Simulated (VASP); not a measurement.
# Zn18S17 (a cell with a defect) in VASP: further runs

The runs below take Zn18S17 (a cell with a defect) through electric field gradients, with r2SCAN.

All numbers are computed with VASP 6.6.1; they aren't measurements. Logs are shortened: lines on timing, memory, paths and dates and some standing lists are left out, and cuts for length are marked.

**1. The cell of the first run**

The cell holds a defect, 35 atoms: a = 6.603 Å, b = 6.603 Å, c = 18.690 Å, α = 90.00°, β = 90.00°, γ = 120.00°.

**2. Electric field gradients, r2SCAN, collinear spin (atoms taken out)**

The input, POSCAR:

```
Zn18S17
1.0
    5.7180000000      3.3012888392      0.0000000000
   -5.7180000000      3.3012888392      0.0000000000
    0.0000000000      0.0000000000     18.6899900000
Zn S
18 17
Direct
    0.0001186389      0.0000000000     -0.0002292443
    0.3334137317      0.6666380533     -0.0002715093
    0.6667756784      0.3333619467     -0.0002715093
   -0.0194527911      0.0000000000      0.5042213252
    0.3332532280      0.6512279385      0.5033445199
    0.6820252895      0.3487720615      0.5033445199
    0.3337849377      0.3333088482      0.1649927271
    0.6670580595      0.0000000000      0.1648825013
    0.0004760894      0.6666911518      0.1649927271
    0.3336142165      1.0000000000      0.6695878893
    0.6655824119      0.6659507300      0.6689051102
   -0.0003683181      0.3340492700      0.6689051102
    0.3343089285      1.0000000000      0.3239868212
    0.6675771043      0.6668587523      0.3306934418
    0.0007183520      0.3331412477      0.3306934418
    0.3331080306      0.3335743620      0.8344706484
    0.6667064993      0.0000000000      0.8344723095
   -0.0004663314      0.6664256380      0.8344706484
    0.0003292592      0.0000000000      0.1259959114
    0.3337067318      0.6664634817      0.1259675415
    0.6672432500      0.3335365183      0.1259675415
    0.0018914379      0.0000000000      0.6254119759
    0.3329649695      0.6691211538      0.6248721885
    0.6638438157      0.3308788462      0.6248721885
    0.3341604727      0.3336882159      0.2928735394
    0.6679043666      0.0000000000      0.2927166074
    0.0004722569      0.6663117841      0.2928735394
    0.3330590217      1.0000000000      0.7923982047
    0.6664554794      0.6666828339      0.7920249549
   -0.0002273545      0.3333171661      0.7920249549
    0.6663702228      0.6663560549      0.4561978594
    0.0000141680      0.3336439451      0.4561978594
    0.3333875812      0.3333782485      0.9588312741
    0.6668478997      0.0000000000      0.9588416559
    0.0000093327      0.6666217515      0.9588312741
```

The input, INCAR.step1:

```
PREC = Accurate
ENCUT = 520
ISMEAR = -1
SIGMA = 0.01
LREAL = Auto
LASPH = T
NELM = 150
ISPIN = 2
MAGMOM = 0 0 0 0.5 0.5 0.5 0 0 0 0 0 0 0.5 0 0 0 0 0 0 0 0 0 0 0 0 0 0 0 0 0 0 0 0 0 0
NELECT = 317.0
NBANDS = 186
GGA = PE
ALGO = Normal
EDIFF = 1E-4
LWAVE = T
LCHARG = F
LUSENCCL = F
```

The input, INCAR.step2:

```
PREC = Accurate
ENCUT = 520
EDIFF = 1E-8
ISMEAR = -1
SIGMA = 0.01
LREAL = Auto
LASPH = T
NELM = 150
ALGO = Normal
ISIF = 2
LWAVE = F
LCHARG = F
ISPIN = 2
MAGMOM = 0 0 0 0.5 0.5 0.5 0 0 0 0 0 0 0.5 0 0 0 0 0 0 0 0 0 0 0 0 0 0 0 0 0 0 0 0 0 0
LORBIT = 11
METAGGA = R2SCAN
LMIXTAU = T
LEFG = T
NELECT = 317.0
NBANDS = 186
ISTART = 1
LUSENCCL = F
```

The input, KPOINTS:

```
Automatic mesh
0
Gamma
  3 3 1
```

Potentials or basis: VASP PAW PBE potentials, release 64 (Zn, S).

Launch:

```bash
> cat potpaw_PBE.64/Zn/POTCAR potpaw_PBE.64/S/POTCAR > POTCAR
> cp INCAR.step1 INCAR
> mpirun -np 1 vasp_std > vasp.out
> cp INCAR.step2 INCAR
> mpirun -np 1 vasp_std > vasp.out
```

OUTCAR:

```text
PREC = Accurate
   ENCUT = 520
   EDIFF = 1E-8
   ISMEAR = -1
   LREAL = Auto
   LASPH = T
   NELM = 150
   ISIF = 2
   ISPIN = 2
   LORBIT = 11
   METAGGA = R2SCAN
   NELECT = 317.0
   ISTART = 1

 ion  position               nearest neighbor table
   1  0.000  0.000  1.000-  34 2.33  33 2.33  35 2.33  19 2.36
   2  0.333  0.667  1.000-  33 2.33  34 2.33  35 2.33  20 2.36
   3  0.667  0.333  1.000-  35 2.33  34 2.33  33 2.33  21 2.36
   4  0.981  0.000  0.504-  22 2.27  32 2.32  31 2.32
   5  0.333  0.651  0.503-  23 2.27  32 2.32  31 2.32
   6  0.682  0.349  0.503-  24 2.27  31 2.32  32 2.32
   7  0.334  0.333  0.165-  20 2.32  21 2.32  19 2.32  25 2.39
   8  0.667  0.000  0.165-  19 2.32  20 2.32  21 2.32  26 2.39
   9  0.000  0.667  0.165-  21 2.32  20 2.32  19 2.32  27 2.39
  10  0.334  0.000  0.670-  28 2.30  24 2.34  23 2.34  22 2.34
  11  0.666  0.666  0.669-  29 2.30  24 2.36  23 2.36  22 2.36
  12  1.000  0.334  0.669-  30 2.30  23 2.36  24 2.36  22 2.36
  13  0.334  0.000  0.324-  26 2.28  27 2.28  25 2.28
  14  0.668  0.667  0.331-  26 2.31  27 2.31  25 2.31  31 2.35
  15  0.001  0.333  0.331-  26 2.31  25 2.31  27 2.31  32 2.35
  16  0.333  0.334  0.834-  33 2.32  28 2.34  30 2.34  29 2.34
  17  0.667  0.000  0.834-  34 2.32  30 2.34  29 2.34  28 2.34
[... 16 lines left out ...]
  34  0.667  0.000  0.959-  17 2.32   1 2.33   2 2.33   3 2.33
  35  0.000  0.667  0.959-  18 2.32   3 2.33   1 2.33   2 2.33

  LATTYP: Found a hexagonal cell.
 ALAT       =     6.6025776784
 C/A-ratio  =     2.8307111117

  Lattice vectors:

 A1 = (   5.7180000000,   3.3012888392,   0.0000000000)
 A2 = (  -5.7180000000,   3.3012888392,   0.0000000000)
 A3 = (   0.0000000000,   0.0000000000,  18.6899900000)

Analysis of symmetry for initial positions (statically):
=====================================================================
 Subroutine PRICEL returns:
 Original cell was already a primitive cell.

 Routine SETGRP: Setting up the symmetry group for a
 hexagonal supercell.

 Subroutine GETGRP returns: Found  2 space group operations
 (whereof  2 operations were pure point group operations)
 out of a pool of 24 trial point group operations.

The static configuration has the point symmetry C_1h.

Analysis of symmetry for dynamics (positions and initial velocities):
=====================================================================
 Subroutine PRICEL returns:
 Original cell was already a primitive cell.

 Routine SETGRP: Setting up the symmetry group for a
 hexagonal supercell.

 Subroutine GETGRP returns: Found  2 space group operations
 (whereof  2 operations were pure point group operations)
 out of a pool of 24 trial point group operations.

The dynamic configuration has the point symmetry C_1h.

Analysis of structural, dynamic, and magnetic symmetry:
=====================================================================
 Subroutine PRICEL returns:
 Original cell was already a primitive cell.

 Routine SETGRP: Setting up the symmetry group for a
 hexagonal supercell.

 Subroutine GETGRP returns: Found  2 space group operations
 (whereof  2 operations were pure point group operations)
 out of a pool of 24 trial point group operations.

The overall configuration has the point symmetry C_1h.

 Subroutine INISYM returns: Found  2 space group operations
 (whereof  2 operations are pure point group operations),
 and found     1 'primitive' translations

----------------------------------------------------------------------------------------

                                     Primitive cell

  volume of cell :     705.6133

  direct lattice vectors                    reciprocal lattice vectors
     5.718000000  3.301288839  0.000000000     0.087443162  0.151455999 -0.000000000
    -5.718000000  3.301288839  0.000000000    -0.087443162  0.151455999  0.000000000
     0.000000000  0.000000000 18.689990000     0.000000000 -0.000000000  0.053504577

  length of vectors
[... 160 lines left out ...]
  volume of cell :      705.61
 maximum number of plane-waves:     19101
 NGX is ok and might be reduce to    50

 number of electron     317.0000012 magnetization       0.9998385

 Free energy of the ion-electron system (eV)
  ---------------------------------------------------
  ext. energy  EPLUGINS =         0.00000000
  ---------------------------------------------------
  free energy    TOTEN  =      -329.95167514 eV

  energy without entropy =     -329.95163961  energy(sigma->0) =     -329.95165738

 E-fermi :   2.6662     XC(G=0): -10.1346

 val. band max:        2.5886141314   @ k =   0.0000   0.3333   0.0000
 cond. band min:       2.7284622153   @ k =   0.0000   0.0000   0.0000
 fundamental gap:      0.1398480838
 Fermi energy:         2.6661883418

 spin component 1

 k-point     1 :       0.0000    0.0000    0.0000
  band No.  band energies     occupation
      1     -12.2613      1.00000
      2     -11.9717      1.00000
      3     -11.7840      1.00000
      4     -11.5223      1.00000
      5     -11.4906      1.00000
      6     -11.3230      1.00000
[... 681 lines left out ...]
    169       6.2168      0.00000
    170       6.2256      0.00000
 Fermi energy:         2.6661883418

 spin component 2

 k-point     1 :       0.0000    0.0000    0.0000
  band No.  band energies     occupation
      1     -12.2190      1.00000
      2     -11.9521      1.00000
      3     -11.7587      1.00000
      4     -11.5033      1.00000
      5     -11.4245      1.00000
      6     -11.3173      1.00000
[... 681 lines left out ...]
    169       6.2370      0.00000
    170       6.2415      0.00000
 [bands above 170 left out]

------------------------ aborting loop because EDIFF is reached ----------------------------------------

  FORCE on cell =-STRESS in cart. coord.  units (eV):
  Direction    XX          YY          ZZ          XY          YZ          ZX
  --------------------------------------------------------------------------------------
  -------------------------------------------------------------------------------------
  Total       -8.0515649     -8.0890379     -8.1002150      0.0324526     -0.0411679     -0.0713097
  in kB      -18.2820183    -18.3671052    -18.3924842      0.0736874     -0.0934766     -0.1619170
  external PRESSURE =     -18.3472026 kB  Pullay stress =       0.0000000 kB

 VOLUME and BASIS-vectors are now :
 -----------------------------------------------------------------------------
  energy-cutoff  :      520.00
  volume of cell :      705.61
      direct lattice vectors                 reciprocal lattice vectors
     5.718000000  3.301288839  0.000000000     0.087443162  0.151455999 -0.000000000
    -5.718000000  3.301288839  0.000000000    -0.087443162  0.151455999  0.000000000
     0.000000000  0.000000000 18.689990000     0.000000000 -0.000000000  0.053504577

 POSITION                                       TOTAL-FORCE (eV/Angst)
 -----------------------------------------------------------------------------------
      0.00068      0.00039     18.68571         0.001591      0.000918     -0.025188
     -1.90538      3.30146     18.68492        -0.002229     -0.000751     -0.028005
      1.90646      3.30174     18.68492        -0.001765     -0.001554     -0.028005
      5.60677      3.23707      9.42389        -0.055552     -0.032073      0.045491
     -1.81818      3.25006      9.40750         0.058466     -0.000061      0.045983
      1.90554      3.40296      9.40750         0.029180      0.050664      0.045983
[... 27 lines left out ...]
      3.81304      2.20146     17.92074        -0.003148     -0.001817      0.010975
     -3.81169      2.20074     17.92055        -0.001791      0.002418      0.010929
 -----------------------------------------------------------------------------------
    total drift:                                0.037858      0.021167     -0.021584

  FREE ENERGIE OF THE ION-ELECTRON SYSTEM (eV)
  ---------------------------------------------------
  free  energy   TOTEN  =      -329.9516751417 eV

  energy  without entropy=     -329.9516396085  energy(sigma->0) =     -329.95165738

 Electric field gradients (V/A^2)
---------------------------------------------------------------------
 ion       V_xx      V_yy      V_zz      V_xy      V_xz      V_yz
---------------------------------------------------------------------
   1      -4.491    -4.514     9.005     0.005    -0.060    -0.035
   2      -4.590    -4.519     9.109     0.112    -0.030    -0.039
   3      -4.442    -4.667     9.109     0.027    -0.048    -0.006
   4      55.356    -6.278   -49.078    53.362   -43.098   -24.882
   5      52.447    -5.955   -46.491   -50.407    40.874   -23.497
   6     -35.004    81.493   -46.489     0.082     0.088    47.147
[... 27 lines left out ...]
  34      -1.844    -1.939     3.783     0.083    -0.231    -0.133
  35      -1.929    -1.821     3.750     0.032     0.099     0.464
---------------------------------------------------------------------

 Electric field gradients after diagonalization (V/A^2)
 (convention: |V_zz| > |V_xx| > |V_yy|)
----------------------------------------------------------------------
 ion       V_xx      V_yy      V_zz     asymmetry (V_yy - V_xx)/ V_zz
----------------------------------------------------------------------
   1      -4.515    -4.490     9.006       0.003
   2      -4.672    -4.437     9.109       0.026
   3      -4.670    -4.439     9.109       0.025
   4     -65.416   -37.082   102.499       0.276
   5     -61.983   -35.009    96.992       0.278
   6     -61.982   -35.004    96.986       0.278
[... 27 lines left out ...]
  34      -1.987    -1.808     3.795       0.047
  35      -1.938    -1.853     3.791       0.022
----------------------------------------------------------------------

           NMR quadrupolar parameters

 Cq : quadrupolar parameter    Cq=e*Q*V_zz/h
 eta: asymmetry parameters     (V_yy - V_xx)/ V_zz
 Q  : nuclear electric quadrupole moment in mb (millibarn)
----------------------------------------------------------------------
 ion       Cq(MHz)       eta       Q (mb)
----------------------------------------------------------------------
   1       0.022       0.003       1.000
   2       0.022       0.026       1.000
   3       0.022       0.025       1.000
   4       0.248       0.276       1.000
   5       0.235       0.278       1.000
   6       0.235       0.278       1.000
[... 27 lines left out ...]
  34       0.009       0.047       1.000
  35       0.009       0.022       1.000
----------------------------------------------------------------------

 total charge

# of ion       s       p       d       tot
------------------------------------------
    1        0.497   0.473   9.817  10.786
    2        0.497   0.472   9.817  10.786
    3        0.497   0.472   9.817  10.786
    4        0.517   0.413   9.802  10.731
    5        0.515   0.411   9.801  10.728
    6        0.515   0.411   9.801  10.728
[... 27 lines left out ...]
   34        1.301   2.464   0.000   3.765
   35        1.301   2.464   0.000   3.765
--------------------------------------------------
tot         31.196  50.143 176.648 257.987

 magnetization (x)

# of ion       s       p       d       tot
------------------------------------------
    1        0.000   0.000   0.000   0.000
    2        0.000   0.000   0.000   0.000
    3        0.000   0.000   0.000   0.000
    4        0.017   0.029   0.001   0.048
    5        0.020   0.032   0.001   0.054
    6        0.020   0.032   0.001   0.054
[... 27 lines left out ...]
   34        0.000   0.000   0.000   0.000
   35        0.000   0.000   0.000   0.000
--------------------------------------------------
tot          0.090   0.249   0.010   0.349
```

Wall time 14 min (1 × NVIDIA H100 80GB with 1 thread of AMD EPYC 7R13 (Zen 3), shared host); peak memory 2.2 GiB.

Results:

```
Free energy                                           : -329.9517 eV
Largest force                                         : 0.132 eV/Å
Net moment                                            : 1.00 μB per cell
Site moments                                          : Zn +0.00, +0.05, +0.03, -0.00 (each value once); S +0.00, +0.01, -0.00, +0.04 (each value once) μB
Largest electric field gradient by atom               : Zn +9.0, +9.1, +102.5, +97.0, +25.8, -19.4, -19.0, +116.9, +16.4, -5.2 (each value once); S -2.9, -3.1, +26.5, +26.3, +17.8, +17.6, +11.1, +12.6, -26.5, +3.8 (each value once) V/Å²
Valence electrons inside the program's atomic spheres : Zn 10.79, 10.73, 10.80, 10.78, 10.76, 10.81 (each value once); S 3.77, 3.76, 3.75 (each value once)
```

Forces on the atoms (eV/Å):
```
Zn   0.002  0.001 -0.025
Zn  -0.002 -0.001 -0.028
Zn  -0.002 -0.002 -0.028
Zn  -0.056 -0.032  0.045
Zn   0.058  0.000  0.046
Zn   0.029  0.051  0.046
Zn   0.007  0.015 -0.032
Zn  -0.027 -0.015 -0.030
Zn   0.017 -0.001 -0.032
Zn   0.000  0.000  0.027
Zn  -0.004  0.003 -0.002
Zn   0.000 -0.004 -0.002
Zn   0.013  0.007 -0.131
Zn   0.003 -0.027  0.012
Zn  -0.022  0.016  0.012
Zn   0.000  0.022  0.014
Zn  -0.027 -0.016  0.014
Zn   0.019 -0.011  0.014
S    0.002  0.001  0.016
S   -0.004  0.002  0.018
S    0.000 -0.004  0.018
S   -0.010 -0.006 -0.015
S    0.010 -0.009  0.000
S   -0.003  0.013  0.000
S    0.023 -0.012 -0.004
S   -0.026 -0.015  0.000
S    0.001  0.026 -0.004
S    0.006  0.003  0.005
S    0.000 -0.009 -0.020
S   -0.008  0.004 -0.020
S   -0.003  0.011  0.026
S    0.008 -0.008  0.026
S    0.001 -0.003  0.011
S   -0.003 -0.002  0.011
S   -0.002  0.002  0.011
```

Levels at points of the mesh, in eV from the Fermi level:
Spin up:
| k point | band 156 | band 157 | band 158 | band 159 | band 160 | band 161 | band 162 | band 163 |
| --- | --- | --- | --- | --- | --- | --- | --- | --- |
| (0.00, 0.00, 0.00) | -1.17 | -0.83 | -0.83 | -0.72 | 1.98 | 2.16 | 2.50 | 2.50 |
Spin down:
| k point | band 156 | band 157 | band 158 | band 159 | band 160 | band 161 |
| --- | --- | --- | --- | --- | --- | --- |
| (0.00, 0.00, 0.00) | -1.17 | -0.83 | -0.83 | 0.06 | 2.06 | 2.28 |

Electric field gradients, principal values (V/Å²):
| atom | least | middle | greatest (by size) |
| --- | --- | --- | --- |
| 1 Zn | -4.490 | -4.515 | 9.006 |
| 2 Zn | -4.437 | -4.672 | 9.109 |
| 3 Zn | -4.439 | -4.670 | 9.109 |
| 4 Zn | -37.082 | -65.416 | 102.499 |
| 5 Zn | -35.009 | -61.983 | 96.992 |
| 6 Zn | -35.004 | -61.982 | 96.986 |
| 7 Zn | -12.417 | -13.338 | 25.755 |
| 8 Zn | -12.495 | -13.290 | 25.784 |
| 9 Zn | -12.421 | -13.338 | 25.759 |
| 10 Zn | 8.955 | 10.405 | -19.360 |
| 11 Zn | 9.074 | 9.918 | -18.991 |
| 12 Zn | 9.072 | 9.915 | -18.987 |
| 13 Zn | -58.349 | -58.566 | 116.915 |
| 14 Zn | -8.038 | -8.385 | 16.423 |
| 15 Zn | -8.035 | -8.390 | 16.425 |
| 16 Zn | 2.456 | 2.745 | -5.200 |
| 17 Zn | 2.534 | 2.654 | -5.188 |
| 18 Zn | 2.452 | 2.745 | -5.197 |
| 19 S | 0.590 | 2.353 | -2.943 |
| 20 S | 0.580 | 2.488 | -3.068 |
| 21 S | 0.579 | 2.489 | -3.068 |
| 22 S | -12.077 | -14.401 | 26.478 |
| 23 S | -12.194 | -14.062 | 26.256 |
| 24 S | -12.193 | -14.062 | 26.256 |
| 25 S | -3.700 | -14.122 | 17.823 |
| 26 S | -3.676 | -13.937 | 17.614 |
| 27 S | -3.700 | -14.123 | 17.824 |
| 28 S | -5.533 | -5.584 | 11.117 |
| 29 S | -6.271 | -6.360 | 12.631 |
| 30 S | -6.271 | -6.360 | 12.631 |
| 31 S | 12.523 | 13.985 | -26.509 |
| 32 S | 12.523 | 13.986 | -26.509 |
| 33 S | -1.854 | -1.937 | 3.791 |
| 34 S | -1.808 | -1.987 | 3.795 |
| 35 S | -1.853 | -1.938 | 3.791 |

Caveat: the cell carries a net charge on a neutralising background, which shifts energy and pressure; the cell differs from its parent crystal (atoms taken out); the cell is charged against a uniform background, so pressure and absolute levels hang on convention; without QUAD_EFG the Cq values of the log hold for a quadrupole moment of 1 mb, not for the nuclei; the PAW data sets were made with another functional, which shifts forces and pressure a little.

[end of part 1 of 2]
